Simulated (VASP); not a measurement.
Hf2Zr5B: single point with PBE

Crystal: Hf2Zr5B.

```
CELL_PARAMETERS angstrom
3.29340 0.00000 0.00000
-1.64670 2.85217 0.00000
0.00000 0.00000 18.25584
ATOMIC_POSITIONS crystal
Zr 0.66667 0.33333 0.22088
Zr 0.33333 0.66667 0.35931
Zr 0.33333 0.66667 0.77912
Zr 0.66667 0.33333 0.64069
Zr 0.00000 0.00000 0.50000
Hf 0.66667 0.33333 0.92686
Hf 0.33333 0.66667 0.07314
B 0.00000 0.00000 0.00000
```

```
Program                : VASP 6.6.1
Task                   : single point
Functional             : PBE
Potentials or basis    : VASP PAW PBE potentials, release 64 (Zr_sv, Hf_pv, B)
Cutoff                 : 500 eV
k mesh                 : 6 × 6 × 1
Occupations            : gaussian, width 0.2 eV
Spin                   : no spin polarisation
Dipole correction      : no
Further INCAR settings : ALGO = Normal; EDIFF = 1e-06; NBANDS = 52
```

```yaml
Pressure: 0.0 GPa
Largest_force: 0.023 eV/Å
Band_gap_on_the_k_mesh: zero (an odd number of electrons rules out a gap without spin polarisation)
```

Forces on the atoms (eV/Å):
```
Zr   0.000  0.000  0.023
Zr   0.000  0.000 -0.016
Zr   0.000  0.000 -0.023
Zr   0.000  0.000  0.016
Zr   0.000  0.000  0.000
Hf   0.000  0.000 -0.018
Hf   0.000  0.000  0.018
B    0.000  0.000  0.000
```

Levels at points of the mesh, in eV from the Fermi level:
```csv
k point,band 40,band 41,band 42,band 43,band 44,band 45
"(0.00, 0.00, 0.00)",0.73,0.73,0.85,0.85,0.96,0.96
"(0.50, 0.00, 0.00)",-0.50,-0.26,0.21,0.51,0.68,0.76
```

It took 2.1 min on 1 thread of Intel Xeon 8481C (shared host), peak memory 0.29 GiB.

Caveat: the k points lie up to 0.37 Å⁻¹ apart, too coarse for converged energies and pressures of a metal; spin-orbit coupling is left out, which moves the levels of the heavy elements.
